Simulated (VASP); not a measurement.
# KTmI4 (F-43m) in VASP: single point with PBE

Aim: the single point of KTmI4 with PBE.

Everything below comes from runs of VASP 6.6.1. Logs are shortened: lines on timing, memory, paths and dates and some standing lists are left out, and cuts for length are marked.

## Step 1: The cell of the first run

It takes space group F-43m (No. 216, cubic). The conventional cell has a = 10.180 Å, b = 10.180 Å, c = 10.180 Å, α = 90.00°, β = 90.00°, γ = 90.00°. Within 5.5 Å of K (site symmetry -43m) lie 12 I at 4.22 Å and 4 Tm at 4.41 Å. Within 5.5 Å of Tm (site symmetry -43m) lie 12 I at 4.22 Å and 4 K at 4.41 Å. I (site symmetry 3m) has 6 I at 3.58 to 3.62 Å and 3 Tm at 4.22 Å and 3 K at 4.22 Å within 4.7 Å.

The cell was generated, and may not be a known phase.

## Step 2: Single point, PBE

INCAR reads:

```
SYSTEM = KTmI4
PREC = Accurate
ENCUT = 690
EDIFF = 1E-6
ISMEAR = 0
SIGMA = 0.15
LREAL = .False.
LASPH = .True.
NELM = 300
ALGO = All
ISIF = 2
LWAVE = .False.
LCHARG = .False.
GGA = PE
NBANDS = 39
GGA_COMPAT = .False.
LMAXMIX = 6
ISEARCH = 1
KPAR = 2
```

KPOINTS reads:

```
regular mesh
0
Gamma
  2 2 2
  0 0 0
```

POSCAR reads:

```
KTmI4
1.0
    0.0000000000      5.0899923400      5.0899923400
    5.0899923400      0.0000000000      5.0899923400
    5.0899923400      5.0899923400      0.0000000000
K Tm I
1 1 4
Direct
    0.0000000000      0.0000000000      0.0000000000
    0.2500000000      0.2500000000      0.2500000000
    0.6242243325      0.1273270025      0.6242243325
    0.6242243325      0.6242243325      0.1273270025
    0.6242243325      0.6242243325      0.6242243325
    0.1273270025      0.6242243325      0.6242243325
```

Potentials or basis: VASP PAW PBE potentials, release 64 (K_sv, Tm, I).

Launch:

```
> cat potpaw_PBE.64/K_sv/POTCAR potpaw_PBE.64/Tm/POTCAR potpaw_PBE.64/I/POTCAR > POTCAR
> mpirun -np 4 vasp_std > vasp.out
```

OUTCAR:

```text
SYSTEM = KTmI4
   PREC = Accurate
   ENCUT = 690
   EDIFF = 1E-6
   ISMEAR = 0
   LREAL = .False.
   LASPH = .True.
   NELM = 300
   ISIF = 2
   GGA = PE

 ion  position               nearest neighbor table
   1  0.000  0.000  0.000-
   2  0.250  0.250  0.250-
   3  0.624  0.127  0.624-
   4  0.624  0.624  0.127-
   5  0.624  0.624  0.624-
   6  0.127  0.624  0.624-

  LATTYP: Found a face centered cubic cell.
 ALAT       =    10.1799846800

  Lattice vectors:

 A1 = (   0.0000000000,   5.0899923400,   5.0899923400)
 A2 = (   5.0899923400,   0.0000000000,   5.0899923400)
 A3 = (   5.0899923400,   5.0899923400,   0.0000000000)

Analysis of symmetry for initial positions (statically):
=====================================================================
 Subroutine PRICEL returns:
 Original cell was already a primitive cell.

 Routine SETGRP: Setting up the symmetry group for a
 face centered cubic supercell.

 Subroutine GETGRP returns: Found 24 space group operations
 (whereof 24 operations were pure point group operations)
 out of a pool of 48 trial point group operations.

The static configuration has the point symmetry T_d .

Analysis of symmetry for dynamics (positions and initial velocities):
=====================================================================
 Subroutine PRICEL returns:
 Original cell was already a primitive cell.

 Routine SETGRP: Setting up the symmetry group for a
 face centered cubic supercell.

 Subroutine GETGRP returns: Found 24 space group operations
 (whereof 24 operations were pure point group operations)
 out of a pool of 48 trial point group operations.

The dynamic configuration has the point symmetry T_d .

 Subroutine INISYM returns: Found 24 space group operations
 (whereof 24 operations are pure point group operations),
 and found     1 'primitive' translations

----------------------------------------------------------------------------------------

                                     Primitive cell

  volume of cell :     263.7433

  direct lattice vectors                    reciprocal lattice vectors
     0.000000000  5.089992340  5.089992340    -0.098231975  0.098231975  0.098231975
     5.089992340  0.000000000  5.089992340     0.098231975 -0.098231975  0.098231975
     5.089992340  5.089992340  0.000000000     0.098231975  0.098231975 -0.098231975

  length of vectors
     7.198336200  7.198336200  7.198336200     0.170142772  0.170142772  0.170142772

  position of ions in fractional coordinates (direct lattice)
     0.000000000  0.000000000  0.000000000
     0.250000000  0.250000000  0.250000000
     0.624224332  0.127327003  0.624224332
     0.624224332  0.624224332  0.127327003
     0.624224332  0.624224332  0.624224332
     0.127327003  0.624224332  0.624224332

  ion indices of the primitive-cell ions
   primitive index   ion index
                 1           1
                 2           2
                 3           3
                 4           4
                 5           5
                 6           6

----------------------------------------------------------------------------------------

 KPOINTS: regular mesh

Automatic generation of k-mesh.
 Grid dimensions read from file:
 generate k-points for:    2    2    2

 Generating k-lattice:

  Cartesian coordinates                     Fractional coordinates (reciprocal lattice)
    -0.049115987  0.049115987  0.049115987     0.500000000  0.000000000  0.000000000
     0.049115987 -0.049115987  0.049115987     0.000000000  0.500000000  0.000000000
     0.049115987  0.049115987 -0.049115987     0.000000000  0.000000000  0.500000000

  Length of vectors
     0.085071386  0.085071386  0.085071386

  Shift w.r.t. Gamma in fractional coordinates (k-lattice)
     0.000000000  0.000000000  0.000000000

 Subroutine IBZKPT returns following result:
 ===========================================

 Found      3 irreducible k-points:

 Following reciprocal coordinates:
            Coordinates               Weight
  0.000000  0.000000  0.000000      1.000000
  0.500000  0.000000  0.000000      4.000000
  0.500000  0.500000  0.000000      3.000000
   k-points           NKPTS =      3   k-points in BZ     NKDIM =      3   number of bands    NBANDS=     40
   number of dos      NEDOS =    301   number of ions     NIONS =      6
   total plane-waves  NPLWV = 262144
   dimension x,y,z NGX =    64 NGY =   64 NGZ =   64
   dimension x,y,z NGXF=   128 NGYF=  128 NGZF=  128
   ions per type =               1   1   4
   NGX,Y,Z   is equivalent  to a cutoff of  14.78, 14.78, 14.78 a.u.
   NGXF,Y,Z  is equivalent  to a cutoff of  29.56, 29.56, 29.56 a.u.
 SYSTEM =  KTmI4
   PREC   = accura    normal or accurate (medium, high low for compatibility)
   ISTART =      0    job   : 0-new  1-cont  2-samecut
   ICHARG =      2    charge: 1-file 2-atom 10-const
   ISPIN  =      1    spin polarized calculation?
   LNONCOLLINEAR =      F non collinear calculations
   LSORBIT =      F    spin-orbit coupling
   LASPH  =      T    aspherical Exc in radial PAW
   ENCUT  =  690.0 eV  50.71 Ry    7.12 a.u.  15.42 15.42 15.42*2*pi/ulx,y,z
   NELM   =    300;   NELMIN=  2; NELMDL= -5     # of ELM steps
   EDIFF  = 0.1E-05   stopping-criterion for ELM
   LREAL  =      F    real-space projection
   EDIFFG = 0.1E-04   stopping-criterion for IOM
   NSW    =      0    number of steps for IOM
   IBRION =     -1    ionic relax: 0-MD 1-quasi-New 2-CG
   NFREE  =      0    steps in history (QN), initial steepest desc. (CG)
   ISIF   =      2    stress and relaxation
   ISYM   =      2    0-nonsym 1-usesym 2-fastsym
   POTIM  = 0.5000    time-step for ionic-motion
   TEBEG  =    0.0;   TEEND  =   0.0 temperature during run
   PSTRESS=    0.0 pullay stress
   NELECT =      60.0000    total number of electrons
   NUPDOWN=      -1.0000    fix difference up-down
   EMIN   =  10.00;   EMAX   =-10.00  energy-range for DOS
   EFERMI =   0.00;   METHOD = LEGACY
   ISMEAR =     0;   SIGMA  =   0.15  broadening in eV -4-tet -1-fermi 0-gaus
   EFERMI_NEDOS =   21; number of points for ismear=-14 and -15
   IALGO  =     58    algorithm
   IMIX   =      4    mixing-type and parameters
     AMIX     =   0.40;   BMIX     =  1.00
     AMIX_MAG =   1.60;   BMIX_MAG =  1.00
  volume/ion in A,a.u.               =      43.96       296.64
  Fermi-wavevector in a.u.,A,eV,Ry     =   0.999382  1.888558 13.589010  0.998764
  Thomas-Fermi vector in A             =   2.131668
   LORBIT       =      0    0 simple, 1 ext, 2 COOP (PROOUT), +10 PAW based schemes
   GGA     = PE    functional components
   LHFCALC =     F    Hartree Fock is set to
   AEXX    =    0.0000 exact exchange contribution
   IVDW    =     0    specifies the selected vdW correction
   LEPSILON=     F    determine dielectric tensor
   LRPA    =     F    only Hartree local field effects (RPA)
 non-spin polarized calculation
 Gauss-broadening in eV      SIGMA  =   0.15
  energy-cutoff  :      690.00
  volume of cell :      263.74
 maximum number of plane-waves:     10969
 NGX is ok and might be reduce to    64

 number of electron      60.0000004 magnetization

 Free energy of the ion-electron system (eV)
  ---------------------------------------------------
  ext. energy  EPLUGINS =         0.00000000
  ---------------------------------------------------
  free energy    TOTEN  =       -12.67516610 eV

  energy without entropy =      -12.35889684  energy(sigma->0) =      -12.51703147

 E-fermi :   2.8324     XC(G=0):  -7.7946

 val. band max:        2.7931638011   @ k =   0.5000   0.0000   0.0000
 cond. band min:       2.9249802509   @ k =   0.0000   0.0000   0.0000
 fundamental gap:      0.1318164498
 Fermi energy:         2.8324279918

 k-point     1 :       0.0000    0.0000    0.0000
  band No.  band energies     occupation
      1     -47.9627      2.00000
      2     -28.9825      2.00000
      3     -21.5308      2.00000
      4     -21.5308      2.00000
      5     -21.5308      2.00000
      6     -12.4455      2.00000
[... 32 lines left out ...]
     39       5.9653      0.00000
     40       5.9678      0.00000

 k-point     2 :       0.5000    0.0000    0.0000
  band No.  band energies     occupation
      1     -47.9627      2.00000
      2     -28.9825      2.00000
      3     -21.5309      2.00000
      4     -21.5308      2.00000
      5     -21.5308      2.00000
      6     -12.4486      2.00000
[... 32 lines left out ...]
     39       6.5994      0.00000
     40       6.6051      0.00000

 k-point     3 :       0.5000    0.5000    0.0000
  band No.  band energies     occupation
      1     -47.9627      2.00000
      2     -28.9825      2.00000
      3     -21.5309      2.00000
      4     -21.5308      2.00000
      5     -21.5308      2.00000
      6     -12.4480      2.00000
[... 32 lines left out ...]
     39       6.4775      0.00000
     40       6.4789      0.00000

------------------------ aborting loop because EDIFF is reached ----------------------------------------

  FORCE on cell =-STRESS in cart. coord.  units (eV):
  Direction    XX          YY          ZZ          XY          YZ          ZX
  --------------------------------------------------------------------------------------
  -------------------------------------------------------------------------------------
  Total        0.8597845      0.8597845      0.8597845      0.0000000      0.0000000      0.0000000
  in kB        5.2229856      5.2229856      5.2229856      0.0000000      0.0000000      0.0000000
  external PRESSURE =       5.2229856 kB  Pullay stress =       0.0000000 kB

 VOLUME and BASIS-vectors are now :
 -----------------------------------------------------------------------------
  energy-cutoff  :      690.00
  volume of cell :      263.74
      direct lattice vectors                 reciprocal lattice vectors
     0.000000000  5.089992340  5.089992340    -0.098231975  0.098231975  0.098231975
     5.089992340  0.000000000  5.089992340     0.098231975 -0.098231975  0.098231975
     5.089992340  5.089992340  0.000000000     0.098231975  0.098231975 -0.098231975

 POSITION                                       TOTAL-FORCE (eV/Angst)
 -----------------------------------------------------------------------------------
      0.00000      0.00000      0.00000        -0.000000     -0.000000     -0.000000
      2.54500      2.54500      2.54500        -0.000000     -0.000000     -0.000000
      3.82539      6.35459      3.82539        -0.039616      0.039616     -0.039616
      3.82539      3.82539      6.35459        -0.039616     -0.039616      0.039616
      6.35459      6.35459      6.35459         0.039616      0.039616      0.039616
      6.35459      3.82539      3.82539         0.039616     -0.039616     -0.039616
 -----------------------------------------------------------------------------------
    total drift:                               -0.000000     -0.000000     -0.000000

  FREE ENERGIE OF THE ION-ELECTRON SYSTEM (eV)
  ---------------------------------------------------
  free  energy   TOTEN  =       -12.6751661004 eV

  energy  without entropy=      -12.3589124513  energy(sigma->0) =      -12.51703928
```

Run time: 9 min. Hardware: 4 MPI ranks of Intel Xeon Platinum 8259CL at 2.50GHz (Skylake/Cascade Lake), shared host; peak memory 0.4 GiB.

What came out:

```yaml
Free_energy: -12.6752 eV
Pressure: 0.5 GPa
Largest_force: 0.069 eV/Å
Band_gap_on_the_k_mesh: zero (bands 30 and 31 overlap by 0.21 eV)
```

Forces in eV/Å, atoms in the order of the input:
```
K    0.000  0.000  0.000
Tm   0.000  0.000  0.000
I   -0.040  0.040 -0.040
I   -0.040 -0.040  0.040
I    0.040  0.040  0.040
I    0.040 -0.040 -0.040
```

Levels at points of the mesh, in eV from the Fermi level:
```
           k point  band 27  band 28  band 29  band 30  band 31  band 32  band 33  band 34  band 35  band 36
(0.00, 0.00, 0.00)    -0.15    -0.15    -0.15     0.09     0.09     0.09     1.85     1.85     1.85     2.89
(0.50, 0.00, 0.00)    -0.16    -0.16    -0.15    -0.04    -0.04     0.17     1.48     2.34     2.34     2.56
(0.50, 0.50, 0.00)    -0.16    -0.16    -0.15    -0.12    -0.12     0.71     2.03     2.03     2.09     2.11
```

Caveat: the k points lie up to 0.53 Å⁻¹ apart; spin-orbit coupling is left out, which moves the levels of the heavy elements; the run has no spin polarisation; semilocal functionals describe open f shells poorly, which spoils levels, moments and volumes.

The gap in the log of VASP goes by the Fermi energy; the results here count the filled bands.